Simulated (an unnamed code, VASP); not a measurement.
## ZnSiP2: VASP beside the unnamed code

```
Zn P Si
1.0
    -2.68850    2.68850    5.23384
     2.68850   -2.68850    5.23384
     2.68850    2.68850   -5.23384
Zn P Si
2 4 2
Cartesian
  0.0000 0.0000 0.0000
  0.0000 2.6885 2.6169
  1.4347 1.3442 1.3085
  1.3442 -1.2538 3.9254
  1.2538 1.3442 6.5423
  -1.3442 1.2538 3.9254
  0.0000 0.0000 5.2338
  2.6885 0.0000 2.6169
```

Alike in both runs: task single point; functional LDA; k mesh 6 × 6 × 6; no spin polarisation.

|  | VASP | unnamed code |
| --- | --- | --- |
| version | VASP 6.6.1 | unnamed code |
| potentials or method | VASP PAW LDA potentials, release 64 (Zn, P, Si) | plane waves, PAW |
| plane-wave cutoff (eV) | 500 | 420 |
| occupations | gaussian, width 0.01 eV | fixed |
| valence electrons in the cell | 52 | 52 |

The unnamed code gave:

* gap on the k mesh at the Fermi level (eV): 1.19
* pressure (GPa): -3.0
* rms of the force components (eV/Å): 0.075

Problem. What did VASP give for the same quantities?

Solution. gap on the k mesh at the Fermi level (eV): 1.19; pressure (GPa): -2.9; rms of the force components (eV/Å): 0.063.

LDA's correlation is that of Perdew and Zunger in VASP and of Perdew and Wang (1992) in the unnamed code.

How long it took:

- unnamed code: 5.6 s of wall time on 4 threads of an Arm Neoverse V1, started by `dft run input.yaml --threads 4 --pin off --max-ram 7372MiB --backend cpu --events-out ev --progress --plain --runs-dir out`.

Each time is that of a single run on a shared host, so it is rough. A time includes anything else that the run computed. The unnamed code was a development build. These times show the scale of the cost.
